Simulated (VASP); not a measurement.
# W3Cl (P6/mmm) in VASP: single point with PBE

Aim: the single point of W3Cl with PBE.

All numbers are computed with VASP 6.6.1; they aren't measurements. Logs are shortened: lines on timing, memory, paths and dates and some standing lists are left out, and cuts for length are marked.

### Step 1. The cell of the first run

Symmetry: P6/mmm, No. 191, hexagonal system. Conventional cell: a = 5.448 Å, b = 5.448 Å, c = 2.734 Å, α = 90.00°, β = 90.00°, γ = 120.00°. W (site symmetry mmm) has 6 W at 2.72 to 2.73 Å and 2 Cl at 2.72 Å within 3.6 Å. Within 3.6 Å of Cl (site symmetry 6/mmm) lie 6 W at 2.72 Å and 2 Cl at 2.73 Å.

The cell was generated, and may not be a known phase.

### Step 2. Single point, PBE

File INCAR:

```
  PREC = Accurate
  ENCUT = 500
  EDIFF = 1E-6
  ISMEAR = 0
  SIGMA = 0.2
  LREAL = False
  LASPH = True
  NELM = 120
  ALGO = Normal
  ISIF = 2
  LWAVE = False
  LCHARG = False
  GGA = PE
  NBANDS = 32
  GGA_COMPAT = False
```

File KPOINTS:

```
Automatic mesh
0
Gamma
  5 5 4
```

File POSCAR:

```
W3Cl
1.0
    5.4477563592      0.0000000034      0.0000000000
   -2.7238781825      4.7178953990      0.0000000000
    0.0000000000      0.0000000000      2.7341263571
W Cl
3 1
Direct
    0.5000000000      0.0000000000      0.5000000000
    0.0000000000      0.5000000000      0.5000000000
    0.5000000000      0.5000000000      0.5000000000
    0.0000000000      0.0000000000      0.5000000000
```

Potentials or basis: VASP PAW PBE potentials, release 64 (W_sv, Cl).

Launch:

```sh
$ cat potpaw_PBE.64/W_sv/POTCAR potpaw_PBE.64/Cl/POTCAR > POTCAR
$ mpirun -np 1 vasp_std > vasp.out
```

OUTCAR:

```text
PREC = Accurate
   ENCUT = 500
   EDIFF = 1E-6
   ISMEAR = 0
   LREAL = False
   LASPH = True
   NELM = 120
   ISIF = 2
   GGA = PE

 ion  position               nearest neighbor table
   1  0.500  0.000  0.500-   3 2.72   3 2.72   4 2.72   4 2.72   2 2.72   2 2.72
   2  0.000  0.500  0.500-   4 2.72   4 2.72   3 2.72   3 2.72   1 2.72   1 2.72
   3  0.500  0.500  0.500-   1 2.72   1 2.72   2 2.72   2 2.72   4 2.72   4 2.72
   4  0.000  0.000  0.500-   2 2.72   2 2.72   1 2.72   1 2.72   3 2.72   3 2.72

  LATTYP: Found a hexagonal cell.
 ALAT       =     5.4477563592
 C/A-ratio  =     0.5018811740

  Lattice vectors:

 A1 = (   5.4477563592,   0.0000000034,   0.0000000000)
 A2 = (  -2.7238781825,   4.7178953990,   0.0000000000)
 A3 = (   0.0000000000,   0.0000000000,   2.7341263571)

Analysis of symmetry for initial positions (statically):
=====================================================================
 Subroutine PRICEL returns:
 Original cell was already a primitive cell.

 Routine SETGRP: Setting up the symmetry group for a
 hexagonal supercell.

 Subroutine GETGRP returns: Found 24 space group operations
 (whereof 24 operations were pure point group operations)
 out of a pool of 24 trial point group operations.

The static configuration has the point symmetry D_6h.

Analysis of symmetry for dynamics (positions and initial velocities):
=====================================================================
 Subroutine PRICEL returns:
 Original cell was already a primitive cell.

 Routine SETGRP: Setting up the symmetry group for a
 hexagonal supercell.

 Subroutine GETGRP returns: Found 24 space group operations
 (whereof 24 operations were pure point group operations)
 out of a pool of 24 trial point group operations.

The dynamic configuration has the point symmetry D_6h.

 Subroutine INISYM returns: Found 24 space group operations
 (whereof 24 operations are pure point group operations),
 and found     1 'primitive' translations

----------------------------------------------------------------------------------------

                                     Primitive cell

  volume of cell :      70.2724

  direct lattice vectors                    reciprocal lattice vectors
     5.447756359  0.000000003  0.000000000     0.183561807  0.105979459  0.000000000
    -2.723878183  4.717895399  0.000000000    -0.000000000  0.211958917  0.000000000
     0.000000000  0.000000000  2.734126357     0.000000000  0.000000000  0.365747544

  length of vectors
     5.447756359  5.447756359  2.734126357     0.211958917  0.211958917  0.365747544

  position of ions in fractional coordinates (direct lattice)
     0.500000000  0.000000000  0.500000000
     0.000000000  0.500000000  0.500000000
     0.500000000  0.500000000  0.500000000
     0.000000000  0.000000000  0.500000000

  ion indices of the primitive-cell ions
   primitive index   ion index
                 1           1
                 2           2
                 3           3
                 4           4

----------------------------------------------------------------------------------------

 KPOINTS: Automatic mesh

Automatic generation of k-mesh.
 Grid dimensions read from file:
 generate k-points for:    5    5    4

 Generating k-lattice:

  Cartesian coordinates                     Fractional coordinates (reciprocal lattice)
     0.036712361  0.021195892  0.000000000     0.200000000  0.000000000  0.000000000
    -0.000000000  0.042391783  0.000000000     0.000000000  0.200000000  0.000000000
     0.000000000  0.000000000  0.091436886     0.000000000  0.000000000  0.250000000

  Length of vectors
     0.042391783  0.042391783  0.091436886

  Shift w.r.t. Gamma in fractional coordinates (k-lattice)
     0.000000000  0.000000000  0.000000000

 Subroutine IBZKPT returns following result:
 ===========================================

 Found     15 irreducible k-points:

 Following reciprocal coordinates:
            Coordinates               Weight
  0.000000  0.000000  0.000000      1.000000
  0.200000  0.000000  0.000000      6.000000
  0.400000  0.000000  0.000000      6.000000
  0.200000  0.200000  0.000000      6.000000
  0.400000  0.200000  0.000000      6.000000
  0.000000  0.000000  0.250000      2.000000
  0.200000  0.000000  0.250000     12.000000
  0.400000  0.000000  0.250000     12.000000
  0.200000  0.200000  0.250000     12.000000
  0.400000  0.200000  0.250000     12.000000
  0.000000  0.000000  0.500000      1.000000
  0.200000  0.000000  0.500000      6.000000
  0.400000  0.000000  0.500000      6.000000
  0.200000  0.200000  0.500000      6.000000
  0.400000  0.200000  0.500000      6.000000
   k-points           NKPTS =     15   k-points in BZ     NKDIM =     15   number of bands    NBANDS=     32
   number of dos      NEDOS =    301   number of ions     NIONS =      4
   total plane-waves  NPLWV =  32000
   dimension x,y,z NGX =    40 NGY =   40 NGZ =   20
   dimension x,y,z NGXF=    80 NGYF=   80 NGZF=   40
   ions per type =               3   1
   NGX,Y,Z   is equivalent  to a cutoff of  12.21, 12.21, 12.16 a.u.
   NGXF,Y,Z  is equivalent  to a cutoff of  24.41, 24.41, 24.32 a.u.
 SYSTEM =  unknown system
   PREC   = accura    normal or accurate (medium, high low for compatibility)
   ISTART =      0    job   : 0-new  1-cont  2-samecut
   ICHARG =      2    charge: 1-file 2-atom 10-const
   ISPIN  =      1    spin polarized calculation?
   LNONCOLLINEAR =      F non collinear calculations
   LSORBIT =      F    spin-orbit coupling
   LASPH  =      T    aspherical Exc in radial PAW
   ENCUT  =  500.0 eV  36.75 Ry    6.06 a.u.   9.93  9.93  4.98*2*pi/ulx,y,z
   NELM   =    120;   NELMIN=  2; NELMDL= -5     # of ELM steps
   EDIFF  = 0.1E-05   stopping-criterion for ELM
   LREAL  =      F    real-space projection
   EDIFFG = 0.1E-04   stopping-criterion for IOM
   NSW    =      0    number of steps for IOM
   IBRION =     -1    ionic relax: 0-MD 1-quasi-New 2-CG
   NFREE  =      0    steps in history (QN), initial steepest desc. (CG)
   ISIF   =      2    stress and relaxation
   ISYM   =      2    0-nonsym 1-usesym 2-fastsym
   POTIM  = 0.5000    time-step for ionic-motion
   TEBEG  =    0.0;   TEEND  =   0.0 temperature during run
   PSTRESS=    0.0 pullay stress
   NELECT =      49.0000    total number of electrons
   NUPDOWN=      -1.0000    fix difference up-down
   EMIN   =  10.00;   EMAX   =-10.00  energy-range for DOS
   EFERMI =   0.00;   METHOD = LEGACY
   ISMEAR =     0;   SIGMA  =   0.20  broadening in eV -4-tet -1-fermi 0-gaus
   EFERMI_NEDOS =   21; number of points for ismear=-14 and -15
   IALGO  =     38    algorithm
   IMIX   =      4    mixing-type and parameters
     AMIX     =   0.40;   BMIX     =  1.00
     AMIX_MAG =   1.60;   BMIX_MAG =  1.00
  volume/ion in A,a.u.               =      17.57       118.56
  Fermi-wavevector in a.u.,A,eV,Ry     =   1.451706  2.743327 28.673602  2.107450
  Thomas-Fermi vector in A             =   2.569172
   LORBIT       =      0    0 simple, 1 ext, 2 COOP (PROOUT), +10 PAW based schemes
   GGA     = PE    functional components
   LHFCALC =     F    Hartree Fock is set to
   AEXX    =    0.0000 exact exchange contribution
   IVDW    =     0    specifies the selected vdW correction
   LEPSILON=     F    determine dielectric tensor
   LRPA    =     F    only Hartree local field effects (RPA)
 non-spin polarized calculation
 Gauss-broadening in eV      SIGMA  =   0.20
  energy-cutoff  :      500.00
  volume of cell :       70.27
 maximum number of plane-waves:      1822
 NGX is ok and might be reduce to    40

 number of electron      49.0000012 magnetization

 Free energy of the ion-electron system (eV)
  ---------------------------------------------------
  ext. energy  EPLUGINS =         0.00000000
  ---------------------------------------------------
  free energy    TOTEN  =       -35.25780315 eV

  energy without entropy =      -35.18362192  energy(sigma->0) =      -35.22071253

 E-fermi :   9.3291     XC(G=0): -12.3797

 val. band max:        9.1885057077   @ k =   0.2000   0.2000   0.2500
 cond. band min:       9.3716839054   @ k =   0.2000   0.0000   0.5000
 fundamental gap:      0.1831781976
 Fermi energy:         9.3290510300

 k-point     1 :       0.0000    0.0000    0.0000
  band No.  band energies     occupation
      1     -64.9470      2.00000
      2     -64.8514      2.00000
      3     -64.8514      2.00000
      4     -29.8263      2.00000
      5     -29.5406      2.00000
      6     -29.5406      2.00000
[... 24 lines left out ...]
     31      13.5558      0.00000
     32      13.5558      0.00000

 k-point     2 :       0.2000    0.0000    0.0000
  band No.  band energies     occupation
      1     -64.9391      2.00000
      2     -64.8595      2.00000
      3     -64.8515      2.00000
      4     -29.7464      2.00000
      5     -29.5220      2.00000
      6     -29.4819      2.00000
[... 24 lines left out ...]
     31      12.7760      0.00000
     32      13.0777      0.00000

 k-point     3 :       0.4000    0.0000    0.0000
  band No.  band energies     occupation
      1     -64.9206      2.00000
      2     -64.8783      2.00000
      3     -64.8515      2.00000
      4     -29.6381      2.00000
      5     -29.3750      2.00000
      6     -29.3319      2.00000
[... 24 lines left out ...]
     31      12.0929      0.00000
     32      12.1443      0.00000

 k-point     4 :       0.2000    0.2000    0.0000
  band No.  band energies     occupation
      1     -64.9252      2.00000
      2     -64.8736      2.00000
      3     -64.8515      2.00000
      4     -29.6207      2.00000
      5     -29.5003      2.00000
      6     -29.3450      2.00000
[... 339 lines left out ...]
     31      12.3891      0.00000
     32      15.1199      0.00000

 k-point    14 :       0.2000    0.2000    0.5000
  band No.  band energies     occupation
      1     -64.8658      2.00000
      2     -64.8152      2.00000
      3     -64.7935      2.00000
      4     -29.5076      2.00000
      5     -29.4474      2.00000
      6     -29.3959      2.00000
[... 24 lines left out ...]
     31      12.5283      0.00000
     32      14.3474      0.00000

 k-point    15 :       0.4000    0.2000    0.5000
  band No.  band energies     occupation
      1     -64.8502      2.00000
      2     -64.8309      2.00000
      3     -64.7935      2.00000
      4     -29.4384      2.00000
      5     -29.4181      2.00000
      6     -29.3819      2.00000
[... 24 lines left out ...]
     31      12.4180      0.00000
     32      13.9836      0.00000

------------------------ aborting loop because EDIFF is reached ----------------------------------------

  FORCE on cell =-STRESS in cart. coord.  units (eV):
  Direction    XX          YY          ZZ          XY          YZ          ZX
  --------------------------------------------------------------------------------------
  -------------------------------------------------------------------------------------
  Total        0.2210553      0.2210553      0.1448202      0.0000000      0.0000000      0.0000000
  in kB        5.0399577      5.0399577      3.3018327      0.0000000      0.0000000      0.0000000
  external PRESSURE =       4.4605827 kB  Pullay stress =       0.0000000 kB

 VOLUME and BASIS-vectors are now :
 -----------------------------------------------------------------------------
  energy-cutoff  :      500.00
  volume of cell :       70.27
      direct lattice vectors                 reciprocal lattice vectors
     5.447756359  0.000000003  0.000000000     0.183561807  0.105979459  0.000000000
    -2.723878183  4.717895399  0.000000000    -0.000000000  0.211958917  0.000000000
     0.000000000  0.000000000  2.734126357     0.000000000  0.000000000  0.365747544

 POSITION                                       TOTAL-FORCE (eV/Angst)
 -----------------------------------------------------------------------------------
      2.72388      0.00000      1.36706        -0.000000      0.000000      0.000000
     -1.36194      2.35895      1.36706         0.000000      0.000000      0.000000
      1.36194      2.35895      1.36706         0.000000      0.000000      0.000000
      0.00000      0.00000      1.36706         0.000000      0.000000      0.000000
 -----------------------------------------------------------------------------------
    total drift:                               -0.000000      0.000000     -0.000000

  FREE ENERGIE OF THE ION-ELECTRON SYSTEM (eV)
  ---------------------------------------------------
  free  energy   TOTEN  =       -35.2578031529 eV

  energy  without entropy=      -35.1836219169  energy(sigma->0) =      -35.22071253
```

Wall time 26 s (1 thread of Intel Xeon 8481C, shared host); peak memory 0.19 GiB.

What came out:

| Item | Value |
| --- | --- |
| Free energy | -35.2578 eV |
| Pressure | 0.4 GPa |
| Band gap on the k mesh | zero (an odd number of electrons rules out a gap without spin polarisation) |

Stress tensor (GPa, compression positive):
```
0.50 0.00 0.00
0.00 0.50 0.00
0.00 0.00 0.33
```

Caveat: the k points lie up to 0.57 Å⁻¹ apart, too coarse for converged energies and pressures of a metal; spin-orbit coupling is left out, which moves the levels of the heavy elements.

The gap in the log of VASP goes by the Fermi energy; the results here count the filled bands.